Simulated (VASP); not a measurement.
Input of a VASP 6.6.1 run:

The input INCAR:

```
SYSTEM = La2O3
  PREC = Accurate
  ENCUT = 600
  EDIFF = 1E-6
  ISMEAR = -1
  SIGMA = 0.01
  LREAL = Auto
  LASPH = .True.
  NELM = 200
  ALGO = Normal
  ISIF = 2
  LWAVE = .False.
  LCHARG = .True.
  GGA = PE
  LELF = .True.
  LVHAR = .True.
  NBANDS = 411
  GGA_COMPAT = .False.
  LMAXMIX = 6
```

KPOINTS

```
regular mesh
0
Gamma
  1 1 1
  0 0 0
```

Contents of POSCAR:

```
La2O3
1.0
   11.8213768407     -0.0000000868      0.0000000000
   -5.9106883452     10.2376126952      0.0000000000
    0.0000000000      0.0000000000     12.3746660110
La O
36 54
Direct
    0.2219527306      0.1107078404      0.3764509117
    0.1107810806      0.2217733971      0.1239357360
    0.2219692554      0.1107477130      0.8764902402
    0.1107954324      0.2217975742      0.6239439187
    0.2218986586      0.4440802044      0.3764272696
    0.1108258123      0.5552666115      0.1239118227
    0.2218416324      0.4439458400      0.8765094179
    0.1108240779      0.5551208435      0.6239575628
    0.2218279355      0.7773694883      0.3765165738
    0.1107254464      0.8884329192      0.1239449425
    0.2219762375      0.7774277995      0.8764583684
    0.1108146564      0.8885426304      0.6239527305
    0.5552352492      0.1107152353      0.3764962557
    0.4442006131      0.2218308089      0.1239410151
    0.5551959479      0.1106284861      0.8764264829
    0.4441346070      0.2218598383      0.6239346781
    0.5552972641      0.4441249523      0.3764459054
    0.4441657343      0.5552596405      0.1239240475
    0.5551781560      0.4440362363      0.8765059681
    0.4440378502      0.5550541304      0.6239621083
    0.5552858332      0.7773586296      0.3764982548
    0.4441030844      0.8884552000      0.1239846838
    0.5552889454      0.7774216119      0.8764293689
    0.4441331164      0.8884413262      0.6238866514
    0.8885987340      0.1107432188      0.3764757075
    0.7774336605      0.2218381269      0.1239499991
    0.8885403422      0.1107885213      0.8764691285
    0.7774471920      0.2218551882      0.6238890614
    0.8886240446      0.4441064298      0.3764597719
    0.7774981798      0.5551489273      0.1238983972
    0.8885574410      0.4440016861      0.8764614618
    0.7774102661      0.5551188958      0.6239674566
    0.8885118621      0.7772899431      0.3764891741
    0.7775049934      0.8884967614      0.1239402153
    0.8885522915      0.7774341033      0.8764441645
    0.7775455934      0.8886174706      0.6239144550
    0.2219522013      0.1107008894      0.1773252795
    0.1108398151      0.2218416600      0.3229933586
   -0.0004249621     -0.0005333393      0.0003036001
    0.2219437546      0.1107311683      0.6774329690
    0.1107727326      0.2217478288      0.8230688625
   -0.0002926860     -0.0002686425      0.5003389983
    0.2219126834      0.4440571781      0.1772113104
    0.1108117285      0.5551738513      0.3229400895
   -0.0004651692      0.3327452904      0.0000529188
    0.2218545309      0.4439715038      0.6775157373
    0.1108139183      0.5551749672      0.8231201522
   -0.0001855210      0.3330667376      0.5001960733
    0.2219223414      0.7774348560      0.1774931194
    0.1107303219      0.8885013982      0.3230560031
   -0.0002142212      0.6663514511      0.0003627593
    0.2219025906      0.7773888352      0.6773078027
    0.1107869478      0.8884842890      0.8230462750
   -0.0003613686      0.6661855533      0.5000806989
    0.5552438634      0.1106819047      0.1774849220
    0.4441731429      0.2218676194      0.3230249153
    0.3331969898     -0.0004461696      0.0001308853
    0.5551890298      0.1106633853      0.6772373057
    0.4441832117      0.2218304120      0.8230233049
    0.3328559595     -0.0003057636      0.5001366270
    0.5552454803      0.4440919195      0.1772678868
    0.4441086426      0.5551764975      0.3229570211
    0.3330102125      0.3328303689      0.0000749837
    0.5552338290      0.4440807265      0.6774998200
    0.4440743064      0.5551700996      0.8231050908
    0.3330719020      0.3330535543      0.5002931764
    0.5552912013      0.7774378913      0.1774761407
    0.4441204316      0.8884684644      0.3232349391
    0.3331548773      0.6666025376      0.0002983812
    0.5552707508      0.7773321856      0.6772351550
    0.4441518285      0.8884527650      0.8228364167
    0.3328016319      0.6659850080      0.5002555434
    0.8885578053      0.1107198778      0.1773909701
    0.7774649849      0.2218582694      0.3230999114
    0.6662562188     -0.0004435328      0.0001160988
    0.8885910335      0.1108262616      0.6773835303
    0.7773808781      0.2218234179      0.8229461486
    0.6665221326     -0.0003266371      0.5002294382
    0.8886112958      0.4440348828      0.1773436655
    0.7774737649      0.5551140218      0.3229215729
    0.6663589069      0.3328196163      0.0003160104
    0.8885898635      0.4440682371      0.6773959616
    0.7774587704      0.5551566845      0.8231528447
    0.6663267101      0.3330884500      0.5002559647
    0.8885352790      0.7773445238      0.1774251676
    0.7774877482      0.8885077987      0.3231037831
    0.6664076317      0.6665087935      0.0001605234
    0.8885446717      0.7773606898      0.6773306190
    0.7774958027      0.8885732875      0.8229354044
    0.6663488051      0.6660280108      0.5000341837
```

Potentials or basis: VASP PAW PBE potentials, release 64 (La, O).

Command:

```bash
$ cat potpaw_PBE.64/La/POTCAR potpaw_PBE.64/O/POTCAR > POTCAR
$ mpirun -np 1 vasp_gam > vasp.out
```

Question: Estimate the pressure.

Answer: -0.4 GPa.

Question: What does it give for the band gap on the k mesh?

Answer: 3.92 eV.

Forces in eV/Å, atoms in the order of the input:
```
La   0.000  0.000 -0.013
La   0.000  0.000  0.014
La   0.000 -0.001 -0.014
La   0.000  0.000  0.013
La   0.001  0.000 -0.014
La   0.000 -0.001  0.014
La   0.000  0.000 -0.014
La   0.000  0.000  0.013
La   0.001  0.000 -0.014
La   0.000  0.000  0.015
La   0.000 -0.001 -0.015
La   0.000 -0.001  0.013
La  -0.001  0.001 -0.014
La  -0.001  0.000  0.014
La   0.000  0.000 -0.013
La   0.000  0.000  0.012
La  -0.001 -0.001 -0.014
La   0.001 -0.001  0.014
La   0.001  0.000 -0.014
La  -0.001  0.000  0.013
La  -0.001  0.001 -0.015
La   0.001  0.000  0.014
La   0.000  0.000 -0.014
La   0.000  0.000  0.014
La  -0.001 -0.001 -0.014
La   0.000 -0.002  0.014
La   0.001  0.000 -0.014
La   0.000 -0.001  0.015
La   0.000  0.000 -0.014
La   0.000  0.000  0.014
La   0.001  0.000 -0.013
La   0.000 -0.001  0.013
La   0.000  0.000 -0.014
La  -0.001 -0.001  0.014
La   0.000 -0.001 -0.013
La  -0.001 -0.001  0.013
O    0.000 -0.001 -0.005
O    0.000 -0.001  0.006
O    0.001  0.003 -0.002
O   -0.001  0.000 -0.005
O    0.000 -0.001  0.006
O    0.002  0.000 -0.002
O   -0.001 -0.001 -0.004
O    0.000  0.000  0.006
O    0.001  0.004  0.002
O   -0.001  0.001 -0.005
O    0.000  0.000  0.005
O    0.000  0.000 -0.001
O   -0.001  0.000 -0.006
O    0.000  0.000  0.005
O    0.000  0.001 -0.003
O    0.000  0.000 -0.004
O    0.000  0.000  0.006
O    0.001  0.003  0.001
O   -0.001  0.000 -0.005
O   -0.001  0.000  0.005
O   -0.002  0.001  0.000
O    0.000  0.000 -0.004
O   -0.001 -0.001  0.006
O    0.003  0.000  0.001
O    0.000  0.000 -0.005
O    0.000 -0.001  0.006
O    0.000  0.003  0.001
O   -0.001 -0.001 -0.005
O    0.001 -0.001  0.006
O    0.000 -0.001 -0.001
O   -0.001 -0.001 -0.006
O    0.000 -0.001  0.004
O    0.001 -0.002 -0.002
O    0.000  0.000 -0.004
O   -0.001  0.000  0.007
O    0.002  0.003  0.000
O    0.000  0.001 -0.005
O    0.000  0.000  0.005
O    0.002  0.003  0.000
O    0.000 -0.002 -0.004
O    0.001  0.000  0.007
O   -0.001  0.000 -0.001
O    0.000  0.001 -0.005
O    0.000  0.000  0.005
O    0.000  0.002 -0.002
O   -0.001  0.000 -0.004
O    0.000  0.000  0.005
O    0.002  0.000 -0.001
O    0.000  0.000 -0.005
O    0.001 -0.001  0.005
O    0.001 -0.001  0.000
O    0.001  0.001 -0.004
O    0.001 -0.001  0.007
O   -0.001  0.004  0.002
```

Caveat: the k points lie up to 0.61 Å⁻¹ apart; spin-orbit coupling is left out, which moves the levels of the heavy elements. A k mesh can miss the band edges.

Time and hardware: the PBE single point behind this (90 atoms in its input) took 50 min of wall time on one MPI rank of Intel Xeon Platinum 8375C (Ice Lake). The host was shared with other jobs, which can slow a run.
